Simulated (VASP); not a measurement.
# Ag in VASP: further runs, part 2 of 2

VASP 6.6.1. The steps go on from the part before.

### Step 4. Single point, LDA

This run uses another cell than the first one, of 15.53 Å³/atom.

Input file INCAR:

```
SYSTEM = Ag
PREC = Accurate
ENCUT = 500
EDIFF = 1E-6
ISMEAR = 0
SIGMA = 0.1
LREAL = .False.
LASPH = .True.
NELM = 120
ALGO = Normal
ISIF = 2
LWAVE = .False.
LCHARG = .False.
NBANDS = 24
GGA_COMPAT = .False.
```

Input file KPOINTS:

```
regular mesh
0
Gamma
  5 5 39
  0 0 0
```

Input file POSCAR:

```
Ag
1.0
    6.6349644139     -0.0000398061      0.1567624956
   -0.0000488718      8.1483225200      0.0041375681
    2.2319434345      1.3584768211      0.9153028048
Ag
3
Direct
    0.0000000000      0.6666666667      0.0000000000
    0.0000000000      0.3333333333      0.0000000000
    0.0000000000      0.0000000000      0.0000000000
```

Potentials or basis: VASP PAW LDA potentials, release 64 (Ag).

On the command line:

```sh
> cat potpaw_LDA.64/Ag/POTCAR > POTCAR
> mpirun -np 1 vasp_std > vasp.out
```

OUTCAR:

```text
SYSTEM = Ag
   PREC = Accurate
   ENCUT = 500
   EDIFF = 1E-6
   ISMEAR = 0
   LREAL = .False.
   LASPH = .True.
   NELM = 120
   ISIF = 2

 ion  position               nearest neighbor table
   1  0.000  0.667  0.000-   3 2.72   2 2.72   3 2.77   2 2.77
   2  0.000  0.333  0.000-   3 2.72   1 2.72   3 2.77   1 2.77
   3  0.000  0.000  0.000-   1 2.72   2 2.72   1 2.77   2 2.77

  LATTYP: Found a triclinic cell.
 ALAT       =     4.8243242259
 B/A-ratio  =     0.8000525020
 C/A-ratio  =     0.5738709082
 COS(alpha) =     0.0353108646
 COS(beta)  =     0.2269224690
 COS(gamma) =     0.3690160392

  Lattice vectors:

 A1 = (  -0.0609147614,   4.0728522506,  -2.5850083507)
 A2 = (  -2.1710775449,   2.7169934483,   1.6738431140)
 A3 = (   2.2319434345,   1.3584768211,   0.9153028048)

Analysis of symmetry for initial positions (statically):
=====================================================================
 Subroutine PRICEL returns following result:

  LATTYP: Found a triclinic cell.
 ALAT       =     2.7676816412
 B/A-ratio  =     0.9813657092
 C/A-ratio  =     0.9901988928
 COS(alpha) =     0.0006379034
 COS(beta)  =     0.4374985539
 COS(gamma) =     0.4903670290

  Lattice vectors:

 A1 = (   2.2319597251,  -1.3576306853,   0.9139236154)
 A2 = (   0.0000162906,  -2.7161075064,  -0.0013791894)
 A3 = (   2.1710612543,  -0.0008859419,  -1.6724639246)

   3 primitive cells build up your supercell.

 Routine SETGRP: Setting up the symmetry group for a
 triclinic supercell.

 Subroutine GETGRP returns: Found  2 space group operations
 (whereof  2 operations were pure point group operations)
 out of a pool of  2 trial point group operations.

The static configuration has the point symmetry S_2 .

Analysis of symmetry for dynamics (positions and initial velocities):
=====================================================================
 Subroutine PRICEL returns following result:

  LATTYP: Found a triclinic cell.
 ALAT       =     2.7676816412
 B/A-ratio  =     0.9813657092
 C/A-ratio  =     0.9901988928
 COS(alpha) =     0.0006379034
 COS(beta)  =     0.4374985539
 COS(gamma) =     0.4903670290

  Lattice vectors:

 A1 = (   2.2319597251,  -1.3576306853,   0.9139236154)
 A2 = (   0.0000162906,  -2.7161075064,  -0.0013791894)
 A3 = (   2.1710612543,  -0.0008859419,  -1.6724639246)

   3 primitive cells build up your supercell.

 Routine SETGRP: Setting up the symmetry group for a
 triclinic supercell.

 Subroutine GETGRP returns: Found  2 space group operations
 (whereof  2 operations were pure point group operations)
 out of a pool of  2 trial point group operations.

The dynamic configuration has the point symmetry S_2 .

 Subroutine INISYM returns: Found  2 space group operations
 (whereof  2 operations are pure point group operations),
 and found     3 'primitive' translations

[... 29 lines left out ...]
 Generating k-lattice:

  Cartesian coordinates                     Fractional coordinates (reciprocal lattice)
     0.031987649  0.000039829 -0.078060212     0.200000000  0.000000000 -0.000000000
     0.000914209  0.024564580 -0.038687606    -0.000000000  0.200000000 -0.000000000
    -0.000702898 -0.000015111  0.029750136     0.000000000  0.000000000  0.025641026

  Length of vectors
     0.084359991  0.045836505  0.029758442

  Shift w.r.t. Gamma in fractional coordinates (k-lattice)
     0.000000000  0.000000000  0.000000000

 Subroutine IBZKPT returns following result:
 ===========================================

 Found    488 irreducible k-points:

 Following reciprocal coordinates:
            Coordinates               Weight
  0.000000  0.000000  0.000000      1.000000
  0.200000 -0.000000 -0.000000      2.000000
  0.400000 -0.000000  0.000000      2.000000
  0.000000  0.200000 -0.000000      2.000000
  0.200000  0.200000 -0.000000      2.000000
  0.400000  0.200000  0.000000      2.000000
[... 16 lines left out ...]
 -0.200000  0.200000  0.025641      2.000000
  0.000000  0.400000  0.025641      2.000000
 [... further k-points ...]
   k-points           NKPTS =    488   k-points in BZ     NKDIM =    488   number of bands    NBANDS=     24
   number of dos      NEDOS =    301   number of ions     NIONS =      3
   total plane-waves  NPLWV =  57600
   dimension x,y,z NGX =    48 NGY =   60 NGZ =   20
   dimension x,y,z NGXF=    96 NGYF=  120 NGZF=   40
   ions per type =               3
   NGX,Y,Z   is equivalent  to a cutoff of  12.02, 12.24, 12.01 a.u.
   NGXF,Y,Z  is equivalent  to a cutoff of  24.05, 24.48, 24.02 a.u.
 SYSTEM =  Ag
   PREC   = accura    normal or accurate (medium, high low for compatibility)
   ISTART =      0    job   : 0-new  1-cont  2-samecut
   ICHARG =      2    charge: 1-file 2-atom 10-const
   ISPIN  =      1    spin polarized calculation?
   LNONCOLLINEAR =      F non collinear calculations
   LSORBIT =      F    spin-orbit coupling
   LASPH  =      T    aspherical Exc in radial PAW
   ENCUT  =  500.0 eV  36.75 Ry    6.06 a.u.  12.10 14.86  5.05*2*pi/ulx,y,z
   NELM   =    120;   NELMIN=  2; NELMDL= -5     # of ELM steps
   EDIFF  = 0.1E-05   stopping-criterion for ELM
   LREAL  =      F    real-space projection
   EDIFFG = 0.1E-04   stopping-criterion for IOM
   NSW    =      0    number of steps for IOM
   IBRION =     -1    ionic relax: 0-MD 1-quasi-New 2-CG
   NFREE  =      0    steps in history (QN), initial steepest desc. (CG)
   ISIF   =      2    stress and relaxation
   ISYM   =      2    0-nonsym 1-usesym 2-fastsym
   POTIM  = 0.5000    time-step for ionic-motion
   TEBEG  =    0.0;   TEEND  =   0.0 temperature during run
   PSTRESS=    0.0 pullay stress
   NELECT =      33.0000    total number of electrons
   NUPDOWN=      -1.0000    fix difference up-down
   EMIN   =  10.00;   EMAX   =-10.00  energy-range for DOS
   EFERMI =   0.00;   METHOD = LEGACY
   ISMEAR =     0;   SIGMA  =   0.10  broadening in eV -4-tet -1-fermi 0-gaus
   EFERMI_NEDOS =   21; number of points for ismear=-14 and -15
   IALGO  =     38    algorithm
   IMIX   =      4    mixing-type and parameters
     AMIX     =   0.40;   BMIX     =  1.00
     AMIX_MAG =   1.60;   BMIX_MAG =  1.00
  volume/ion in A,a.u.               =      15.53       104.82
  Fermi-wavevector in a.u.,A,eV,Ry     =   1.459246  2.757574 28.972215  2.129398
  Thomas-Fermi vector in A             =   2.575835
   LORBIT       =      0    0 simple, 1 ext, 2 COOP (PROOUT), +10 PAW based schemes
   GGA     = CA    functional components
   LHFCALC =     F    Hartree Fock is set to
   AEXX    =    0.0000 exact exchange contribution
   IVDW    =     0    specifies the selected vdW correction
   LEPSILON=     F    determine dielectric tensor
   LRPA    =     F    only Hartree local field effects (RPA)
 non-spin polarized calculation
 Gauss-broadening in eV      SIGMA  =   0.10
  energy-cutoff  :      500.00
  volume of cell :       46.60
 maximum number of plane-waves:      1204
   NGX = 25   NGY = 29   NGZ = 11

 number of electron      32.9999999 magnetization

 Free energy of the ion-electron system (eV)
  ---------------------------------------------------
  ext. energy  EPLUGINS =         0.00000000
  ---------------------------------------------------
  free energy    TOTEN  =       -11.24771868 eV

  energy without entropy =      -11.24374412  energy(sigma->0) =      -11.24573140

 E-fermi :   9.5758     XC(G=0): -13.1363

 val. band max:        9.5724281285   @ k =  -0.2000  -0.2000   0.3846
 cond. band min:       9.5787326718   @ k =  -0.4000   0.4000   0.4103
 fundamental gap:      0.0063045432
 Fermi energy:         9.5758006163

 k-point     1 :       0.0000    0.0000    0.0000
  band No.  band energies     occupation
      1       0.9916      2.00000
      2       3.1225      2.00000
      3       3.1225      2.00000
      4       3.7326      2.00000
      5       3.7326      2.00000
      6       3.8794      2.00000
[... 637 lines left out ...]
     23      21.8988      0.00000
     24      25.3664      0.00000

 [... further k-points ...]

------------------------ aborting loop because EDIFF is reached ----------------------------------------

  FORCE on cell =-STRESS in cart. coord.  units (eV):
  Direction    XX          YY          ZZ          XY          YZ          ZX
  --------------------------------------------------------------------------------------
  -------------------------------------------------------------------------------------
  Total        2.5283611      2.4756692      0.0496640     -0.0366150     -0.0013437      0.0623484
  in kB       86.9353557     85.1235918      1.7076491     -1.2589736     -0.0462026      2.1437931
  external PRESSURE =      57.9221989 kB  Pullay stress =       0.0000000 kB

 VOLUME and BASIS-vectors are now :
 -----------------------------------------------------------------------------
  energy-cutoff  :      500.00
  volume of cell :       46.60
      direct lattice vectors                 reciprocal lattice vectors
     6.634964414 -0.000039806  0.156762496     0.159938247  0.000199147 -0.390301062
    -0.000048872  8.148322520  0.004137568     0.004571045  0.122822898 -0.193438032
     2.231943435  1.358476821  0.915302805    -0.027413039 -0.000589321  1.160255301

 POSITION                                       TOTAL-FORCE (eV/Angst)
 -----------------------------------------------------------------------------------
     -0.00003      5.43222      0.00276        -0.000000      0.000000     -0.000000
     -0.00002      2.71611      0.00138         0.000000     -0.000000     -0.000000
      0.00000      0.00000      0.00000         0.000000      0.000000      0.000000
 -----------------------------------------------------------------------------------
    total drift:                               -0.000000      0.000000     -0.000000

  FREE ENERGIE OF THE ION-ELECTRON SYSTEM (eV)
  ---------------------------------------------------
  free  energy   TOTEN  =       -11.2477186825 eV

  energy  without entropy=      -11.2437441248  energy(sigma->0) =      -11.24573140
```

OSZICAR:

```text
N       E                     dE             d eps       ncg     rms          rms(c)
DAV:   1     0.209199018688E+03    0.20920E+03   -0.16243E+04 23544   0.131E+03
DAV:   2    -0.863364705004E+01   -0.21783E+03   -0.20342E+03 24968   0.313E+02
DAV:   3    -0.122498686253E+02   -0.36162E+01   -0.36049E+01 27536   0.474E+01
DAV:   4    -0.122630031162E+02   -0.13134E-01   -0.13134E-01 26112   0.276E+00
DAV:   5    -0.122631323272E+02   -0.12921E-03   -0.12921E-03 28080   0.296E-01    0.123E+01
DAV:   6    -0.113106605434E+02    0.95247E+00   -0.23511E+00 25216   0.147E+01    0.742E+00
DAV:   7    -0.112623558841E+02    0.48305E-01   -0.38311E-02 26472   0.163E+00    0.376E+00
DAV:   8    -0.112476794794E+02    0.14676E-01   -0.31936E-03 25784   0.480E-01    0.201E-01
DAV:   9    -0.112477173277E+02   -0.37848E-04   -0.32353E-05 28624   0.454E-02    0.245E-02
DAV:  10    -0.112477187354E+02   -0.14077E-05   -0.52840E-06 26616   0.196E-02    0.925E-03
DAV:  11    -0.112477186825E+02    0.52875E-07   -0.74102E-08 16048   0.175E-03
   1 F= -.11247719E+02 E0= -.11245731E+02  d E =-.397456E-02
```

stdout:

```text
POSCAR found type information on POSCAR Ag
 POSCAR found :  1 types and       3 ions
 scaLAPACK will be used
 LDA part: xc-table for (Slater(with rela. corr.)+CA(PZ))
 , standard interpolation
 POSCAR, INCAR and KPOINTS ok, starting setup
 FFT: planning ... GRIDC
 FFT: planning ... GRID_SOFT
 FFT: planning ... GRID
 WAVECAR not read
 entering main loop
```

Wall time 19 min (1 thread of Oxide Virtual Turin-like, shared host); peak memory 0.45 GiB.

Results:

```
Free energy            : -11.2477 eV
Pressure               : 5.8 GPa
Band gap on the k mesh : zero (an odd number of electrons rules out a gap without spin polarisation)
```

Caveat: the stress differs along the axes, from 0 to 9 GPa.
